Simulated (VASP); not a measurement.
# HfSn2Se6 (P-31m) in VASP: notebook

HfSn2Se6 is run at these levels: PBE; tasks: single point, relaxation of cell and atoms.

Everything below comes from runs of VASP 6.6.1. Logs are shortened: lines on timing, memory, paths and dates and some standing lists are left out, and cuts for length are marked.

## 1. The cell of the first run

Symmetry: P-31m, No. 162, trigonal system. Conventional cell: a = 6.687 Å, b = 6.687 Å, c = 7.098 Å, α = 90.00°, β = 90.00°, γ = 120.00°. Hf (site symmetry -3m) has 6 Se at 2.72 Å within 3.6 Å. Within 3.6 Å of Sn (site symmetry 32) lie 6 Se at 2.74 Å. Within 3.6 Å of Se (site symmetry m) lie 1 Hf at 2.72 Å and 2 Sn at 2.74 Å.

## 2. Single point, PBE

Contents of INCAR:

```
PREC = Accurate
ENCUT = 520
EDIFF = 1E-6
ISMEAR = 0
SIGMA = 0.02
LREAL = False
LASPH = True
NELM = 80
ALGO = Normal
ISIF = 2
LWAVE = False
LCHARG = True
GGA = PE
LELF = True
LVHAR = True
NBANDS = 47
```

Contents of KPOINTS:

```
Automatic mesh
0
Gamma
  6 6 6
```

Contents of POSCAR:

```
HfSn2Se6
1.0
    6.6873682314      0.0000000000      0.0000000000
   -3.3436841157      5.7914307728      0.0000000000
    0.0000000000      0.0000000000      7.0982450000
Hf Sn Se
1 2 6
Direct
    0.0000000000      0.0000000000      0.0000000000
    0.6666666667      0.3333333333      0.0000000000
    0.3333333333      0.6666666667      0.0000000000
    0.3304010000      0.3304010000      0.7765390000
    0.0000000000      0.6695990000      0.7765390000
    0.6695990000      0.0000000000      0.7765390000
    0.0000000000      0.3304010000      0.2234610000
    0.6695990000      0.6695990000      0.2234610000
    0.3304010000      0.0000000000      0.2234610000
```

Potentials or basis: VASP PAW PBE potentials, release 64 (Hf_pv, Sn_d, Se).

The run is started by

```bash
$ cat potpaw_PBE.64/Hf_pv/POTCAR potpaw_PBE.64/Sn_d/POTCAR potpaw_PBE.64/Se/POTCAR > POTCAR
$ mpirun -np 1 vasp_std > vasp.out
```

OUTCAR:

```text
PREC = Accurate
   ENCUT = 520
   EDIFF = 1E-6
   ISMEAR = 0
   LREAL = False
   LASPH = True
   NELM = 80
   ISIF = 2
   GGA = PE

 ion  position               nearest neighbor table
   1  0.000  0.000  0.000-   4 2.72   5 2.72   7 2.72   8 2.72   6 2.72   9 2.72
   2  0.667  0.333  0.000-   6 2.74   7 2.74   5 2.74   9 2.74   8 2.74   4 2.74
   3  0.333  0.667  0.000-   9 2.74   5 2.74   7 2.74   6 2.74   4 2.74   8 2.74
   4  0.330  0.330  0.777-   1 2.72   3 2.74   2 2.74
   5  0.000  0.670  0.777-   1 2.72   3 2.74   2 2.74
   6  0.670  0.000  0.777-   1 2.72   2 2.74   3 2.74
   7  0.000  0.330  0.223-   1 2.72   2 2.74   3 2.74
   8  0.670  0.670  0.223-   1 2.72   2 2.74   3 2.74
   9  0.330  0.000  0.223-   1 2.72   3 2.74   2 2.74

  LATTYP: Found a hexagonal cell.
 ALAT       =     6.6873682314
 C/A-ratio  =     1.0614407274

  Lattice vectors:

 A1 = (   6.6873682314,   0.0000000000,   0.0000000000)
 A2 = (  -3.3436841157,   5.7914307728,   0.0000000000)
 A3 = (   0.0000000000,   0.0000000000,   7.0982450000)

Analysis of symmetry for initial positions (statically):
=====================================================================
 Subroutine PRICEL returns:
 Original cell was already a primitive cell.

 Routine SETGRP: Setting up the symmetry group for a
 hexagonal supercell.

 Subroutine GETGRP returns: Found 12 space group operations
 (whereof 12 operations were pure point group operations)
 out of a pool of 24 trial point group operations.

The static configuration has the point symmetry D_3d.

Analysis of symmetry for dynamics (positions and initial velocities):
=====================================================================
 Subroutine PRICEL returns:
 Original cell was already a primitive cell.

 Routine SETGRP: Setting up the symmetry group for a
 hexagonal supercell.

 Subroutine GETGRP returns: Found 12 space group operations
 (whereof 12 operations were pure point group operations)
 out of a pool of 24 trial point group operations.

The dynamic configuration has the point symmetry D_3d.

 Subroutine INISYM returns: Found 12 space group operations
 (whereof 12 operations are pure point group operations),
 and found     1 'primitive' translations

----------------------------------------------------------------------------------------

                                     Primitive cell

  volume of cell :     274.9110

  direct lattice vectors                    reciprocal lattice vectors
     6.687368231  0.000000000  0.000000000     0.149535657  0.086334452  0.000000000
    -3.343684116  5.791430773  0.000000000     0.000000000  0.172668903  0.000000000
     0.000000000  0.000000000  7.098245000     0.000000000  0.000000000  0.140879894

  length of vectors
     6.687368231  6.687368231  7.098245000     0.172668903  0.172668903  0.140879894

  position of ions in fractional coordinates (direct lattice)
     0.000000000  0.000000000  0.000000000
     0.666666667  0.333333333  0.000000000
     0.333333333  0.666666667  0.000000000
     0.330401000  0.330401000  0.776539000
     1.000000000  0.669599000  0.776539000
     0.669599000  0.000000000  0.776539000
     1.000000000  0.330401000  0.223461000
     0.669599000  0.669599000  0.223461000
     0.330401000  0.000000000  0.223461000

  ion indices of the primitive-cell ions
   primitive index   ion index
                 1           1
                 2           2
                 3           3
                 4           4
                 5           5
                 6           6
                 7           7
                 8           8
                 9           9

----------------------------------------------------------------------------------------

 KPOINTS: Automatic mesh

Automatic generation of k-mesh.
 Grid dimensions read from file:
 generate k-points for:    6    6    6

 Generating k-lattice:

  Cartesian coordinates                     Fractional coordinates (reciprocal lattice)
     0.024922609  0.014389075  0.000000000     0.166666667 -0.000000000  0.000000000
     0.000000000  0.028778151  0.000000000     0.000000000  0.166666667  0.000000000
     0.000000000  0.000000000  0.023479982     0.000000000  0.000000000  0.166666667

  Length of vectors
     0.028778151  0.028778151  0.023479982

  Shift w.r.t. Gamma in fractional coordinates (k-lattice)
     0.000000000  0.000000000  0.000000000

 Subroutine IBZKPT returns following result:
 ===========================================

 Found     34 irreducible k-points:

 Following reciprocal coordinates:
            Coordinates               Weight
  0.000000  0.000000  0.000000      1.000000
  0.166667 -0.000000  0.000000      6.000000
  0.333333  0.000000  0.000000      6.000000
  0.500000 -0.000000  0.000000      3.000000
  0.166667  0.166667  0.000000      6.000000
  0.333333  0.166667  0.000000     12.000000
[... 16 lines left out ...]
 -0.166667  0.333333  0.333333      6.000000
  0.333333  0.166667  0.333333     12.000000
 [... further k-points ...]
   k-points           NKPTS =     34   k-points in BZ     NKDIM =     34   number of bands    NBANDS=     47
   number of dos      NEDOS =    301   number of ions     NIONS =      9
   total plane-waves  NPLWV = 135000
   dimension x,y,z NGX =    50 NGY =   50 NGZ =   54
   dimension x,y,z NGXF=   100 NGYF=  100 NGZF=  108
   ions per type =               1   2   6
   NGX,Y,Z   is equivalent  to a cutoff of  12.43, 12.43, 12.65 a.u.
   NGXF,Y,Z  is equivalent  to a cutoff of  24.86, 24.86, 25.29 a.u.
 SYSTEM =  unknown system
   PREC   = accura    normal or accurate (medium, high low for compatibility)
   ISTART =      0    job   : 0-new  1-cont  2-samecut
   ICHARG =      2    charge: 1-file 2-atom 10-const
   ISPIN  =      1    spin polarized calculation?
   LNONCOLLINEAR =      F non collinear calculations
   LSORBIT =      F    spin-orbit coupling
   LASPH  =      T    aspherical Exc in radial PAW
   ENCUT  =  520.0 eV  38.22 Ry    6.18 a.u.  12.43 12.43 13.20*2*pi/ulx,y,z
   NELM   =     80;   NELMIN=  2; NELMDL= -5     # of ELM steps
   EDIFF  = 0.1E-05   stopping-criterion for ELM
   LREAL  =      F    real-space projection
   EDIFFG = 0.1E-04   stopping-criterion for IOM
   NSW    =      0    number of steps for IOM
   IBRION =     -1    ionic relax: 0-MD 1-quasi-New 2-CG
   NFREE  =      0    steps in history (QN), initial steepest desc. (CG)
   ISIF   =      2    stress and relaxation
   ISYM   =      2    0-nonsym 1-usesym 2-fastsym
   POTIM  = 0.5000    time-step for ionic-motion
   TEBEG  =    0.0;   TEEND  =   0.0 temperature during run
   PSTRESS=    0.0 pullay stress
   NELECT =      74.0000    total number of electrons
   NUPDOWN=      -1.0000    fix difference up-down
   EMIN   =  10.00;   EMAX   =-10.00  energy-range for DOS
   EFERMI =   0.00;   METHOD = LEGACY
   ISMEAR =     0;   SIGMA  =   0.02  broadening in eV -4-tet -1-fermi 0-gaus
   EFERMI_NEDOS =   21; number of points for ismear=-14 and -15
   IALGO  =     38    algorithm
   IMIX   =      4    mixing-type and parameters
     AMIX     =   0.40;   BMIX     =  1.00
     AMIX_MAG =   1.60;   BMIX_MAG =  1.00
  volume/ion in A,a.u.               =      30.55       206.13
  Fermi-wavevector in a.u.,A,eV,Ry     =   1.057032  1.997500 15.202009  1.117316
  Thomas-Fermi vector in A             =   2.192290
   LORBIT       =      0    0 simple, 1 ext, 2 COOP (PROOUT), +10 PAW based schemes
   GGA     = PE    functional components
   LHFCALC =     F    Hartree Fock is set to
   AEXX    =    0.0000 exact exchange contribution
   IVDW    =     0    specifies the selected vdW correction
   LEPSILON=     F    determine dielectric tensor
   LRPA    =     F    only Hartree local field effects (RPA)
 non-spin polarized calculation
 Gauss-broadening in eV      SIGMA  =   0.02
  energy-cutoff  :      520.00
  volume of cell :      274.91
 maximum number of plane-waves:      7448
 NGX is ok and might be reduce to    50

 number of electron      74.0000007 magnetization

 Free energy of the ion-electron system (eV)
  ---------------------------------------------------
  ext. energy  EPLUGINS =         0.00000000
  ---------------------------------------------------
  free energy    TOTEN  =       -44.16548280 eV

  energy without entropy =      -44.16548280  energy(sigma->0) =      -44.16548280

 E-fermi :   2.1512     XC(G=0):  -8.5094

 val. band max:        1.9893760233   @ k =   0.0000   0.0000   0.0000
 cond. band min:       2.3278468438   @ k =   0.5000  -0.0000   0.0000
 fundamental gap:      0.3384708206
 Fermi energy:         2.1511928721

 k-point     1 :       0.0000    0.0000    0.0000
  band No.  band energies     occupation
      1     -29.0360      2.00000
      2     -29.0360      2.00000
      3     -28.9891      2.00000
      4     -19.1950      2.00000
      5     -19.1950      2.00000
      6     -19.1854      2.00000
[... 39 lines left out ...]
     46       7.0501      0.00000
     47       7.0501      0.00000

 k-point     2 :       0.1667   -0.0000    0.0000
  band No.  band energies     occupation
      1     -29.0360      2.00000
      2     -29.0360      2.00000
      3     -28.9891      2.00000
      4     -19.1998      2.00000
      5     -19.1982      2.00000
      6     -19.1821      2.00000
[... 39 lines left out ...]
     46       7.1179      0.00000
     47       7.3635      0.00000

 k-point     3 :       0.3333    0.0000    0.0000
  band No.  band energies     occupation
      1     -29.0361      2.00000
      2     -29.0360      2.00000
      3     -28.9891      2.00000
      4     -19.2055      2.00000
      5     -19.2023      2.00000
      6     -19.1775      2.00000
[... 1039 lines left out ...]
     46       7.0239      0.00000
     47       7.0725      0.00000

 k-point    24 :       0.3333    0.1667    0.3333
  band No.  band energies     occupation
      1     -29.0361      2.00000
      2     -29.0360      2.00000
      3     -28.9891      2.00000
      4     -19.2109      2.00000
      5     -19.1980      2.00000
      6     -19.1823      2.00000
[... 39 lines left out ...]
     46       7.0966      0.00000
     47       7.2828      0.00000

 [... further k-points ...]

------------------------ aborting loop because EDIFF is reached ----------------------------------------

  FORCE on cell =-STRESS in cart. coord.  units (eV):
  Direction    XX          YY          ZZ          XY          YZ          ZX
  --------------------------------------------------------------------------------------
  -------------------------------------------------------------------------------------
  Total       -0.1273742     -0.1273742     -0.0298661      0.0000000      0.0000000      0.0000000
  in kB       -0.7423349     -0.7423349     -0.1740595      0.0000000      0.0000000      0.0000000
  external PRESSURE =      -0.5529097 kB  Pullay stress =       0.0000000 kB

 VOLUME and BASIS-vectors are now :
 -----------------------------------------------------------------------------
  energy-cutoff  :      520.00
  volume of cell :      274.91
      direct lattice vectors                 reciprocal lattice vectors
     6.687368231  0.000000000  0.000000000     0.149535657  0.086334452  0.000000000
    -3.343684116  5.791430773  0.000000000     0.000000000  0.172668903  0.000000000
     0.000000000  0.000000000  7.098245000     0.000000000  0.000000000  0.140879894

 POSITION                                       TOTAL-FORCE (eV/Angst)
 -----------------------------------------------------------------------------------
      0.00000      0.00000      0.00000        -0.000000      0.000000      0.000000
      3.34368      1.93048      0.00000        -0.000000      0.000000      0.000000
     -0.00000      3.86095      0.00000        -0.000000     -0.000000      0.000000
      1.10476      1.91349      5.51206        -0.013078     -0.022652      0.009261
     -2.23893      3.87794      5.51206        -0.013078      0.022652      0.009261
      4.47786      0.00000      5.51206         0.026157      0.000000      0.009261
     -1.10476      1.91349      1.58618         0.013078     -0.022652     -0.009261
      2.23893      3.87794      1.58618         0.013078      0.022652     -0.009261
      2.20951      0.00000      1.58618        -0.026157     -0.000000     -0.009261
 -----------------------------------------------------------------------------------
    total drift:                                0.000000     -0.000000     -0.000000

  FREE ENERGIE OF THE ION-ELECTRON SYSTEM (eV)
  ---------------------------------------------------
  free  energy   TOTEN  =       -44.1654827970 eV

  energy  without entropy=      -44.1654827970  energy(sigma->0) =      -44.16548280
```

Wall time 11 min (1 thread of Intel Xeon (Emerald Rapids), shared host); peak memory 0.61 GiB.

What came out:

- Free energy: -44.1655 eV
- Pressure: -0.1 GPa
- Largest force: 0.028 eV/Å
- Band gap on the k mesh: 0.34 eV (least direct gap 0.47 eV)

Forces in eV/Å, atoms in the order of the input:
```
Hf   0.000  0.000  0.000
Sn   0.000  0.000  0.000
Sn   0.000  0.000  0.000
Se  -0.013 -0.023  0.009
Se  -0.013  0.023  0.009
Se   0.026  0.000  0.009
Se   0.013 -0.023 -0.009
Se   0.013  0.023 -0.009
Se  -0.026  0.000 -0.009
```

Caveat: semilocal functionals underestimate gaps, and a narrow one can read as zero; spin-orbit coupling is left out, which moves the levels of the heavy elements; this functional lacks dispersion, which binds layers or chains, so the pressure and a relaxed spacing across them are unreliable. A k mesh can miss the band edges.

(Continued in part 2 of 2.)
